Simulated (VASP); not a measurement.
# In (P6_3/mmc) in VASP: notebook

In is run at these levels: PBEsol, PBE; tasks: elastic constants, vibrations by perturbation theory.

Everything below comes from runs of VASP 6.6.1. Logs are shortened: lines on timing, memory, paths and dates and some standing lists are left out, and cuts for length are marked.

## Step 1: The cell of the first run

The structure is hexagonal, space group P6_3/mmc (No. 194). Conventional cell: a = 3.335 Å, b = 3.335 Å, c = 5.509 Å, α = 90.00°, β = 90.00°, γ = 120.00°. In (site symmetry -6m2) has 12 In at 3.34 to 3.36 Å within 4.4 Å.

This isn't the form of In at room conditions, which is tetragonal.

## Step 2: Elastic constants, PBEsol

File INCAR:

```
  PREC = Accurate
  ENCUT = 600
  EDIFF = 1E-8
  ISMEAR = -1
  SIGMA = 0.05
  LREAL = False
  LASPH = True
  NELM = 100
  ALGO = Fast
  ISIF = 3
  LWAVE = False
  LCHARG = False
  GGA = PS
  NBANDS = 20
  IBRION = 6
  NFREE = 2
  POTIM = 0.015
  NSW = 1
```

File KPOINTS:

```
Automatic mesh
0
Gamma
  7 7 4
```

File POSCAR:

```
In
1.0
    3.3354847820      0.0000000000      0.0000000000
   -1.6677423910      2.8886145552      0.0000000000
    0.0000000000      0.0000000000      5.5091429200
In
2
Direct
    0.6666666667      0.3333333333      0.7500000000
    0.3333333333      0.6666666667      0.2500000000
```

Potentials or basis: VASP PAW PBE potentials, release 64 (In_d).

Started as:

```sh
$ cat potpaw_PBE.64/In_d/POTCAR > POTCAR
$ mpirun -np 1 vasp_std > vasp.out
```

OUTCAR:

```text
PREC = Accurate
   ENCUT = 600
   EDIFF = 1E-8
   ISMEAR = -1
   LREAL = False
   LASPH = True
   NELM = 100
   ISIF = 3
   GGA = PS
   IBRION = 6
   NFREE = 2
   POTIM = 0.015
   NSW = 1

 ion  position               nearest neighbor table
   1  0.667  0.333  0.750-   2 3.36   2 3.36   2 3.36   2 3.36   2 3.36   2 3.36
   2  0.333  0.667  0.250-   1 3.36   1 3.36   1 3.36   1 3.36   1 3.36   1 3.36

  LATTYP: Found a hexagonal cell.
 ALAT       =     3.3354847820
 C/A-ratio  =     1.6516768266

  Lattice vectors:

 A1 = (   3.3354847820,   0.0000000000,   0.0000000000)
 A2 = (  -1.6677423910,   2.8886145552,   0.0000000000)
 A3 = (   0.0000000000,   0.0000000000,   5.5091429200)

Analysis of symmetry for initial positions (statically):
=====================================================================
 Subroutine PRICEL returns:
 Original cell was already a primitive cell.

 Routine SETGRP: Setting up the symmetry group for a
 hexagonal supercell.

 Subroutine GETGRP returns: Found 24 space group operations
 (whereof 12 operations were pure point group operations)
 out of a pool of 24 trial point group operations.

The static configuration has the point symmetry D_3d.
 The point group associated with its full space group is D_6h.

Analysis of symmetry for dynamics (positions and initial velocities):
=====================================================================
 Subroutine PRICEL returns:
 Original cell was already a primitive cell.

 Routine SETGRP: Setting up the symmetry group for a
 hexagonal supercell.

 Subroutine GETGRP returns: Found 24 space group operations
 (whereof 12 operations were pure point group operations)
 out of a pool of 24 trial point group operations.

The dynamic configuration has the point symmetry D_3d.
 The point group associated with its full space group is D_6h.

 Subroutine INISYM returns: Found 24 space group operations
 (whereof 12 operations are pure point group operations),
 and found     1 'primitive' translations

----------------------------------------------------------------------------------------

                                     Primitive cell

  volume of cell :      53.0802

  direct lattice vectors                    reciprocal lattice vectors
     3.335484782  0.000000000  0.000000000     0.299806495  0.173093360  0.000000000
    -1.667742391  2.888614555  0.000000000     0.000000000  0.346186721  0.000000000
     0.000000000  0.000000000  5.509142920     0.000000000  0.000000000  0.181516438

  length of vectors
     3.335484782  3.335484782  5.509142920     0.346186721  0.346186721  0.181516438

  position of ions in fractional coordinates (direct lattice)
     0.666666667  0.333333333  0.750000000
     0.333333333  0.666666667  0.250000000

  ion indices of the primitive-cell ions
   primitive index   ion index
                 1           1
                 2           2

----------------------------------------------------------------------------------------

 KPOINTS: Automatic mesh
[... 112 lines left out ...]
  ---------------------------------------------------
  ext. energy  EPLUGINS =         0.00000000
  ---------------------------------------------------
  free energy    TOTEN  =        -5.94247393 eV

  energy without entropy =       -5.93599503  energy(sigma->0) =       -5.93923448

------------------------ aborting loop because EDIFF is reached ----------------------------------------

  FORCE on cell =-STRESS in cart. coord.  units (eV):
  Direction    XX          YY          ZZ          XY          YZ          ZX
  --------------------------------------------------------------------------------------
  -------------------------------------------------------------------------------------
  Total       -0.4457199     -0.4457199     -0.7968501      0.0000000      0.0000000      0.0000000
  in kB      -13.4536454    -13.4536454    -24.0521892      0.0000000      0.0000000      0.0000000
  external PRESSURE =     -16.9864933 kB  Pullay stress =       0.0000000 kB
[... 89 lines left out ...]
  FREE ENERGIE OF THE ION-ELECTRON SYSTEM (eV)
  ---------------------------------------------------
  free  energy   TOTEN  =        -5.9461787454 eV

  energy  without entropy=       -5.9402325708  energy(sigma->0) =       -5.94320566

[... ionic steps 4 to 14 ...]

--------------------------------------- Ionic step       15  -------------------------------------------

 number of electron      25.9999997 magnetization

------------------------ aborting loop because EDIFF is reached ----------------------------------------
[... 67 lines left out ...]
--------------------------------------- Ionic step       17  -------------------------------------------

 number of electron      26.0000001 magnetization

 Free energy of the ion-electron system (eV)
  ---------------------------------------------------
  ext. energy  EPLUGINS =         0.00000000
  ---------------------------------------------------
  free energy    TOTEN  =        -5.94217548 eV

  energy without entropy =       -5.93567273  energy(sigma->0) =       -5.93892410

 E-fermi :   7.2664     XC(G=0): -10.3405

 val. band max:        6.8132831616   @ k =   0.1429   0.0000   0.2500
 cond. band min:       7.2694129652   @ k =   0.4286   0.0000   0.2500
 fundamental gap:      0.4561298036
 Fermi energy:         7.2663731256

 k-point     1 :       0.0000    0.0000    0.0000
  band No.  band energies     occupation
      1      -7.4095      2.00000
      2      -7.3530      2.00000
      3      -7.3211      2.00000
      4      -7.3211      2.00000
      5      -7.2943      2.00000
      6      -7.2943      2.00000
[... 541 lines left out ...]
     19      17.6896      0.00000
     20      17.7106      0.00000

 [... further k-points ...]

------------------------ aborting loop because EDIFF is reached ----------------------------------------

  FORCE on cell =-STRESS in cart. coord.  units (eV):
  Direction    XX          YY          ZZ          XY          YZ          ZX
  --------------------------------------------------------------------------------------
  -------------------------------------------------------------------------------------
  Total       -0.4503827     -0.4503827     -0.7994500     -0.0000000      0.0000000      0.0000000
  in kB      -13.5943902    -13.5943902    -24.1306642     -0.0000000      0.0000000      0.0000000
  external PRESSURE =     -17.1064815 kB  Pullay stress =       0.0000000 kB
[... 17 lines left out ...]
  FREE ENERGIE OF THE ION-ELECTRON SYSTEM (eV)
  ---------------------------------------------------
  free  energy   TOTEN  =        -5.9421754783 eV

  energy  without entropy=       -5.9356727305  energy(sigma->0) =       -5.93892410

 INTERNAL STRAIN TENSORS FROM STRAINED CELLS
 ============================================

 INTERNAL STRAIN TENSOR FOR ION    1 for displacements in x,y,z  (eV/Angst):
          X           Y           Z          XY          YZ          ZX
  --------------------------------------------------------------------------------
  x    -0.00000    -0.00000     0.00000     0.38761     0.00000     0.00000
  y     0.35902    -0.38198     0.00000    -0.00004    -0.00002    -0.00002
  z    -0.00000     0.00000     0.00000    -0.00000    -0.07781     0.00000

 INTERNAL STRAIN TENSORS FROM DISPLACED ATOMS
 ============================================

 INTERNAL STRAIN TENSOR FOR ION    1 for displacements in x,y,z  (eV/Angst):
          X           Y           Z          XY          YZ          ZX
  --------------------------------------------------------------------------------
  x     0.00000     0.00000     0.00000     0.40035     0.00000     0.00000
  y     0.40035    -0.40035     0.00000     0.00000     0.00000     0.00000
  z     0.00000     0.00000     0.00000     0.00000     0.00000     0.00000

 INTERNAL STRAIN TENSOR FOR ION    2 for displacements in x,y,z  (eV/Angst):
          X           Y           Z          XY          YZ          ZX
  --------------------------------------------------------------------------------
  x     0.00000     0.00000     0.00000    -0.40035     0.00000     0.00000
  y    -0.40035     0.40035    -0.00000     0.00000     0.00000     0.00000
  z    -0.00000    -0.00000    -0.00000     0.00000     0.00000     0.00000

 Eigenvectors and eigenvalues of the dynamical matrix
 ----------------------------------------------------

   1 f  =    3.296307 THz    20.711308 2PiTHz  109.952968 cm-1    13.632425 meV
             X         Y         Z           dx          dy          dz
      1.667742  0.962872  4.131857     0.000000   -0.000000    0.707107
     -0.000000  1.925743  1.377286     0.000000   -0.000000   -0.707107
[... 16 lines left out ...]
   5 f  =    0.000000 THz     0.000000 2PiTHz    0.000000 cm-1     0.000000 meV
             X         Y         Z           dx          dy          dz
      1.667742  0.962872  4.131857     0.706712    0.014451   -0.018682
     -0.000000  1.925743  1.377286     0.706712    0.014451   -0.018682

   6 f/i=    0.000000 THz     0.000000 2PiTHz    0.000001 cm-1     0.000000 meV
             X         Y         Z           dx          dy          dz
      1.667742  0.962872  4.131857    -0.008418   -0.368462   -0.603461
     -0.000000  1.925743  1.377286    -0.008418   -0.368462   -0.603461

--------------------------------------------------------------------------------------------------------

 ELASTIC MODULI CONTR FROM IONIC RELAXATION (kBar)
 Direction    XX          YY          ZZ          XY          YZ          ZX
 --------------------------------------------------------------------------------
 XX         -20.3383     20.3383     -0.0000     -0.0000      0.0000      0.0000
 YY          20.3383    -20.3383      0.0000      0.0000      0.0000      0.0000
 ZZ          -0.0000      0.0000     -0.0000      0.0000      0.0000      0.0000
 XY           0.0000      0.0000      0.0000    -20.3383      0.0000      0.0000
 YZ           0.0000      0.0000      0.0000      0.0000      0.0000      0.0000
 ZX           0.0000      0.0000      0.0000      0.0000      0.0000      0.0000
 --------------------------------------------------------------------------------

 TOTAL ELASTIC MODULI (kBar)
 Direction    XX          YY          ZZ          XY          YZ          ZX
 --------------------------------------------------------------------------------
 XX         783.9145    445.6720    -63.0144     -0.0000      0.0000      0.0000
 YY         445.6720    783.9145    -63.0144      0.0000      0.0000      0.0000
 ZZ         -63.0144    -63.0144   1075.5391      0.0000      0.0000     -0.0000
 XY           0.0000      0.0000      0.0000    169.1212      0.0000     -0.0000
 YZ           0.0000      0.0000      0.0000      0.0000    -34.6927      0.0000
 ZX           0.0000      0.0000     -0.0000     -0.0000      0.0000    -34.6927
 --------------------------------------------------------------------------------
```

Run time: 38 min. Hardware: 1 thread of Intel Xeon 8259CL, shared host; peak memory 0.33 GiB.

What came out:

* Voigt bulk modulus: 35 GPa
* Highest phonon frequency at Γ: 110 cm⁻¹

Phonon frequencies in cm⁻¹ (negative: imaginary):
```tsv
q point	frequencies
(0.000, 0.000, 0.000)	0 0 0 34 34 110
```

Elastic tensor in Voigt notation (GPa, in the Cartesian axes of the cell as first typed):
```
 77  43  -8   0   0   0
 43  77  -8   0   0   0
 -8  -8 105   0   0   0
  0   0   0  -3   0   0
  0   0   0   0  -3   0
  0   0   0   0   0  17
```

Clamped-ion elastic tensor (GPa):
```
 79  41  -8   0   0   0
 41  79  -8   0   0   0
 -8  -8 105   0   0   0
  0   0   0  -3   0   0
  0   0   0   0  -3   0
  0   0   0   0   0  19
```

On the elastic constants: the pressures along x, y and z are −1.3, −1.3 and −2.4 GPa, from OUTCAR's first "in kB" line. VASP's IBRION = 6 tables leave the pressure out of the nine constants of the upper-left block (C11, C12, …, C33). This is a convention, and it matters only for a stressed cell: the moduli and the test of stability need the slopes of stress against strain, which include it. So each of those nine had the mean of the pressures along its two axes added, and the others, such as C44, are unchanged. For a stress that isn't hydrostatic this is approximate, and the constants may still be off by about 1.1 GPa. That makes C11 77 GPa in place of 78, and the Voigt bulk modulus 35 GPa in place of 36. The table in the OUTCAR excerpt is as VASP printed it.

Caveat: the cell is under stress, which shifts elastic constants; the elastic tensor has a negative eigenvalue, so either the cell is unstable as it stands or the mesh is too thin; the PAW data sets were made with another functional, which shifts forces and pressure a little; spin-orbit coupling is left out, which moves the levels of the heavy elements.

## Step 3: Vibrations by perturbation theory, PBE

File INCAR:

```
SYSTEM = In
PREC = Accurate
ENCUT = 520
EDIFF = 1E-8
ISMEAR = -1
SIGMA = 0.05
LREAL = .FALSE.
LASPH = .TRUE.
NELM = 80
ALGO = Normal
ISIF = 2
LWAVE = .FALSE.
LCHARG = .FALSE.
GGA = PE
IBRION = 8
NSW = 1
```

File KPOINTS:

```
regular mesh
0
G
  7 7 4
  0 0 0
```

POSCAR is that of step 2.

Potentials or basis: VASP PAW PBE potentials, release 64 (In_d).

Started as:

```sh
$ cat potpaw_PBE.64/In_d/POTCAR > POTCAR
$ mpirun -np 1 vasp_std > vasp.out
```

OUTCAR:

```text
SYSTEM = In
   PREC = Accurate
   ENCUT = 520
   EDIFF = 1E-8
   ISMEAR = -1
   LREAL = .FALSE.
   LASPH = .TRUE.
   NELM = 80
   ISIF = 2
   GGA = PE
   IBRION = 8
   NSW = 1

 ion  position               nearest neighbor table
   1  0.667  0.333  0.750-   2 3.36   2 3.36   2 3.36   2 3.36   2 3.36   2 3.36
   2  0.333  0.667  0.250-   1 3.36   1 3.36   1 3.36   1 3.36   1 3.36   1 3.36

  LATTYP: Found a hexagonal cell.
 ALAT       =     3.3354847820
 C/A-ratio  =     1.6516768266

  Lattice vectors:

 A1 = (   3.3354847820,   0.0000000000,   0.0000000000)
 A2 = (  -1.6677423910,   2.8886145552,   0.0000000000)
 A3 = (   0.0000000000,   0.0000000000,   5.5091429200)

Analysis of symmetry for initial positions (statically):
=====================================================================
 Subroutine PRICEL returns:
[... 710 lines left out ...]
------------------------ aborting loop because EDIFF is reached ----------------------------------------

 INTERNAL STRAIN TENSOR  FOR ION    1  DIRECTION 3   (eV/Angst):
 -----------------------------------------------------------------------------
    -0.00182 -0.00000  0.00000
    -0.00000 -0.00182  0.00000
     0.00000 -0.00000  0.00708

 INTERNAL STRAIN TENSOR FOR ION    2 for displacements in x,y,z  (eV/Angst):
          X           Y           Z          XY          YZ          ZX
  --------------------------------------------------------------------------------
  x     0.00000     0.00000     0.00000    -0.41528     0.00000     0.00000
  y    -0.41528     0.41528     0.00000    -0.00000     0.00000     0.00000
  z     0.00000    -0.00000     0.00000     0.00000     0.00000     0.00000

 SECOND DERIVATIVES (NOT SYMMETRIZED)
 ------------------------------------
               1X          1Y          1Z          2X          2Y          2Z
  1X    -0.269310   -0.000000    0.000000    0.269310    0.000000    0.000000
  1Y     0.000000   -0.269310    0.000000    0.000000    0.269310    0.000000
  1Z     0.000000    0.000000   -3.071781   -0.000000    0.000000    3.071781
  2X     0.269310    0.000000    0.000000   -0.269310   -0.000000    0.000000
  2Y     0.000000    0.269310    0.000000    0.000000   -0.269310    0.000000
  2Z    -0.000000    0.000000    3.071781    0.000000    0.000000   -3.071781

 Eigenvectors and eigenvalues of the dynamical matrix
 ----------------------------------------------------

   1 f  =    3.616197 THz    22.721236 2PiTHz  120.623348 cm-1    14.955382 meV
             X         Y         Z           dx          dy          dz
      1.667742  0.962872  4.131857     0.000000    0.000000   -0.707107
     -0.000000  1.925743  1.377286    -0.000000    0.000000    0.707107
[... 21 lines left out ...]
   6 f  =    0.000000 THz     0.000000 2PiTHz    0.000000 cm-1     0.000000 meV
             X         Y         Z           dx          dy          dz
      1.667742  0.962872  4.131857    -0.000000    0.000000    0.707107
     -0.000000  1.925743  1.377286     0.000000    0.000000    0.707107

--------------------------------------------------------------------------------------------------------

 ELASTIC MODULI CONTR FROM IONIC RELAXATION (kBar)
 Direction    XX          YY          ZZ          XY          YZ          ZX
 --------------------------------------------------------------------------------
 XX         -19.3287     19.3287      0.0000     -0.0000     -0.0000      0.0000
 YY          19.3287    -19.3287      0.0000      0.0000      0.0000      0.0000
 ZZ           0.0000      0.0000      0.0000      0.0000      0.0000      0.0000
 XY          -0.0000      0.0000      0.0000    -19.3287      0.0000      0.0000
 YZ          -0.0000      0.0000      0.0000      0.0000     -0.0000      0.0000
 ZX           0.0000      0.0000      0.0000      0.0000      0.0000      0.0000
 --------------------------------------------------------------------------------
```

stdout:

```text
POSCAR found type information on POSCAR In
 POSCAR found :  1 types and       2 ions
 scaLAPACK will be used
 LDA part: xc-table for (Slater+PW92), standard interpolation
 POSCAR, INCAR and KPOINTS ok, starting setup
 FFT: planning ... GRIDC
 FFT: planning ... GRID_SOFT
 FFT: planning ... GRID
 WAVECAR not read
 entering main loop
 Linear response reoptimize wavefunctions to high precision
 Linear response DOF=           2
 Linear response progress:
 first order change of Fermi-energy   0.51437E-05
 force on displaced ion       1 direction 1 :  -0.269  -0.000   0.000
 Linear response progress:
 first order change of Fermi-energy   0.48052E-04
 force on displaced ion       1 direction 3 :  -0.000   0.000  -3.072
 Linear response finished
```

Run time: 4 min. Hardware: 1 thread of AMD EPYC 7R43 (Zen 3), shared host; peak memory 0.26 GiB.

Results:

```
Highest phonon frequency at Γ : 121 cm⁻¹
```

Phonon frequencies in cm⁻¹ (negative: imaginary):
| q point | frequencies |
| --- | --- |
| (0.000, 0.000, 0.000) | 0 0 0 36 36 121 |

Caveat: the cell stands under pressure or tension, which shifts response properties; spin-orbit coupling is left out, which moves the levels of the heavy elements.
